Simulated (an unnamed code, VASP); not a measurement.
# One calculation of KSiH, two programs

The input INCAR:

```
SYSTEM = KSiH
ALGO = Normal ; EDIFF = 1E-7
EDIFFG = -0.01 ; ENCUT = 500
GGA = PE ; GGA_COMPAT = .False.
IBRION = 2 ; ISIF = 3
ISMEAR = 0 ; LASPH = .True.
LCHARG = .False. ; LREAL = .False.
LWAVE = .False. ; NELM = 120
NELMIN = 4 ; NSW = 100
PREC = Accurate ; SIGMA = 0.1
```

The input KPOINTS:

```
k-points
0
Gamma
  18 18 8
  0 0 0
```

The input POSCAR:

```
KSiH
1.0
    3.4616475532      0.0000000024      0.0000000000
   -1.7308237787      2.9978747189      0.0000000000
    0.0000000000      0.0000000000      5.6026101597
K Si H
1 1 1
Direct
    0.0000000000      0.0000000000      0.0000000000
    0.3333333333      0.6666666667      0.5000000000
    0.6666666667      0.3333333333      0.5000000000
```

Input for the unnamed code:

```yaml
crystal:
  lattice:
    - [3.4616475532, 2.4e-09, 0.0]
    - [-1.7308237787, 2.9978747189, 0.0]
    - [0.0, 0.0, 5.6026101597]
  atoms:
    - { symbol: K, position: [0.0, 0.0, 0.0] }
    - { symbol: Si, position: [0.3333333333, 0.6666666667, 0.5] }
    - { symbol: H, position: [0.6666666667, 0.3333333333, 0.5] }
basis:
  ecutwfc: 420
kpoints:
  mp_grid: { grid: [18, 18, 8] }
hamiltonian:
  xc: pbe
scf:
  occupations: { method: gaussian, width: 0.1 }
output:
  forces: true
  stress: true
  eigenvalues: true
relax:
  adjacent_minimum: "off"
  f_tol: 0.01
  max_steps: 80
  cell: { stress_tol: 0.05 }
```

Change from the starting cell: species swapped into the EuAlSi type (P-6m2, No. 187).

Alike in both runs: task relaxation of cell and atoms; functional PBE; k mesh 18 × 18 × 8; occupations gaussian, width 0.1 eV; no spin polarisation.

|  | VASP | unnamed code |
| --- | --- | --- |
| version | VASP 6.6.1 | unnamed code |
| potentials or method | VASP PAW PBE potentials, release 64 (K_sv, Si, H) | scalar-relativistic, plane waves, PAW |
| plane-wave cutoff (eV) | 500 | 420 |
| valence electrons in the cell | 14 | 14 |

|  | VASP | unnamed code | unnamed code less VASP |
| --- | --- | --- | --- |
| gap on the k mesh at the Fermi level, each at its own relaxed structure (eV) | none | none | - |
| relaxed volume (Å³/atom) | 19.49 | 19.48 | -0.007 |
| relaxed length of the cell vector where the two differ most in proportion (Å) | 5.598 | 5.594 | -0.0045 |

A gap of «none» marks a metal or a gap that the smearing closes.

How long it took:

|  | unnamed code | VASP |
| --- | --- | --- |
| wall time | 60 s | not given |
| run on | 1 thread | 1 core |
| processor | Intel Xeon at 2.7 GHz | virtual AMD Turin |
| launch command | `dft run input.yaml --threads 1 --pin off --max-ram 2560MiB --backend cpu --events-out ev --progress --plain --runs-dir out` | `mpirun -np 1 vasp_std > vasp.out` |

Each run was timed once on a shared host, so it is rough. The unnamed code's time covers its whole relaxation, of 4 steps. The unnamed code was a development build.
